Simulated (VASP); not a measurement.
Input of a VASP 6.6.1 run:

The input INCAR:

```
PREC = Accurate ; ENCUT = 500
EDIFF = 1E-6 ; ISMEAR = 0
SIGMA = 0.1 ; LREAL = F
LASPH = T ; NELM = 120
ALGO = Normal ; ISIF = 2
LWAVE = F ; LCHARG = F
GGA = PE ; NBANDS = 28
GGA_COMPAT = F
```

The input KPOINTS:

```
regular mesh
0
Gamma
  7 7 7
```

POSCAR

```
Pb
1.0
   -2.4045320000      2.4045320000      4.6055550000
    2.4045320000     -2.4045320000      4.6055550000
    2.4045320000      2.4045320000     -4.6055550000
Pb
3
Direct
    0.7500000000      0.2500000000      0.5000000000
    0.2500000000      0.7500000000      0.5000000000
    0.5000000000      0.5000000000      0.0000000000
```

Potentials or basis: VASP PAW PBE potentials, release 64 (Pb_d).

The run is started by

```console
$ cat potpaw_PBE.64/Pb_d/POTCAR > POTCAR
$ mpirun -np 1 vasp_std > vasp.out
```

Q: Estimate the band gap on the k mesh.

A: Zero (band 21 reaches 6.26 eV, above the bottom of band 22 at 4.52 eV).

Q: What does it give for the pressure?

A: 1.1 GPa.

Stress tensor (GPa, compression positive):
```
1.40 0.00 0.00
0.00 1.40 0.00
0.00 0.00 0.47
```

Caveat: spin-orbit coupling is left out, which moves the levels of the heavy elements.

The PBE single point behind this (3 atoms in its input) took 1.7 min of wall time on one MPI rank of AMD EPYC 7R43 (Zen 3). The host was shared, so the time is rough.
